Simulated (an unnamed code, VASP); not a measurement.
MgO: VASP beside the unnamed code

```
Mg O
1.0
     2.93802    0.00000    0.00000
    -1.46901    2.54440    0.00000
     0.00000    0.00000    2.67968
Mg O
1 1
Direct
  0.00000 0.00000 0.00000
  0.33333 0.66667 0.50000
```

Alike in both runs: functional PBE0; k mesh 8 × 8 × 8; occupations fermi-dirac, width 0.05 eV; no spin polarisation.

|  | VASP | unnamed code |
| --- | --- | --- |
| version | VASP 6.6.1 | unnamed code |
| potentials or method | VASP PAW PBE potentials, release 64 (Mg, O) | unnamed-code PAW |
| plane-wave cutoff (eV) | 520 | 420 |
| valence electrons in the cell | 8 | 16 |
| task | single point | band structure |

```csv
,VASP,unnamed code,unnamed code less VASP
gap on the k mesh at the Fermi level (eV),5.30,5.33,+0.036
least direct gap on the mesh (eV),5.71,5.74,+0.029
pressure (GPa),-6.0,-5.6,+0.40
"traceless stress, the component that is largest in VASP (GPa)",-0.92,-0.87,+0.044
```

VASP's potentials hold 8 valence electrons a cell and the unnamed code's 16, so a difference there can come from the potentials and not from the codes.

Cost of the runs:

- unnamed code: 38 s of wall time on 1 NVIDIA H100 GPU, with 2 threads of an AMD EPYC 7R13 (Zen 3).

Each run was timed once on a shared host, so it is rough. A time includes anything else that the run computed. The unnamed code was a development build. These times show the scale of the cost.
